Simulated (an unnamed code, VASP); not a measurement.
## Au: VASP beside the unnamed code

File POSCAR:

```
Au
1.0
    2.5819497763      0.0000000000      0.0000000000
   -1.2909748882      2.2360340976      0.0000000000
    0.0000000000      0.0000000000      4.2138186555
Au
2
Direct
    0.3333333333      0.6666666667      0.2500000000
    0.6666666667      0.3333333333      0.7500000000
```

Contents of INCAR.step1:

```
PREC = Accurate
ENCUT = 600
ISMEAR = 0
SIGMA = 0.1
LREAL = F
LASPH = T
NELM = 80
GGA = PE
ALGO = Normal
EDIFF = 1E-4
LWAVE = T
LCHARG = F
```

Contents of INCAR.step2:

```
PREC = Accurate
ENCUT = 600
EDIFF = 1E-6
ISMEAR = 0
SIGMA = 0.1
LREAL = F
LASPH = T
NELM = 80
ALGO = Normal
ISIF = 3
LWAVE = F
LCHARG = F
METAGGA = R2SCAN
LMIXTAU = T
IBRION = 2
NSW = 80
EDIFFG = -0.05
ISTART = 1
```

The input KPOINTS:

```
regular mesh
0
Gamma
  12 12 6
```

Input for the unnamed code:

```yaml
crystal:
  lattice:
    - [2.5819497598, 0.0, 0.0]
    - [-1.2909748799, 2.2360340833, 0.0]
    - [0.0, 0.0, 4.2138186559]
  atoms:
    - { symbol: Au, position: [0.3333333333, 0.6666666667, 0.25] }
    - { symbol: Au, position: [0.6666666667, 0.3333333333, 0.75] }
basis:
  ecutwfc: 500
kpoints:
  mp_grid: { grid: [12, 12, 6] }
hamiltonian:
  xc: r2scan
scf:
  occupations: { method: gaussian, width: 0.1 }
output:
  forces: true
  stress: true
  eigenvalues: true
relax:
  adjacent_minimum: "off"
  f_tol: 0.05
  max_steps: 60
  cell: { stress_tol: 0.5 }
```

Alike in both runs: task relaxation of cell and atoms; functional r2SCAN; k mesh 12 × 12 × 6; occupations gaussian, width 0.1 eV; no spin polarisation.

```csv
,VASP,unnamed code
version,VASP 6.6.1,unnamed code
potentials or method,"VASP PAW PBE potentials, release 64 (Au)","scalar-relativistic, plane waves, PAW"
plane-wave cutoff (eV),600,500
valence electrons in the cell,22,38
```

```csv
,VASP,unnamed code,unnamed code less VASP
"gap on the k mesh at the Fermi level, each at its own relaxed structure (eV)",none,none,-
relaxed volume (Å³/atom),17.66,17.63,-0.037
relaxed length of the cell vector where the two differ most in proportion (Å),4.892,4.910,+0.0181
```

VASP's potentials were made for PBE, not for r2SCAN. A gap of «none» marks a metal or a gap that the smearing closes. VASP's potentials hold 22 valence electrons a cell and the unnamed code's 38, so a difference there can come from the potentials and not from the codes.

Neither program's run includes spin-orbit coupling. Noted on VASP's run: the volume moved by over 15 %.

Run times:

|  | VASP | unnamed code |
| --- | --- | --- |
| wall time | not given | 27 s |
| run on | 1 core | 1 thread |
| processor | Intel Xeon 6975P-C (Granite Rapids) | Intel Xeon 6975P-C (Granite Rapids) |
| launch command | `mpirun -np 1 vasp_std > vasp.out` | `dft run input.yaml --threads 1 --pin off --max-ram 2560MiB --backend cpu --events-out ev --progress --plain --runs-dir out` |

Each run was timed once on a shared host, so it is rough. The unnamed code's time covers its whole relaxation, of 10 steps. The unnamed code was a development build. These times show the scale of the cost.
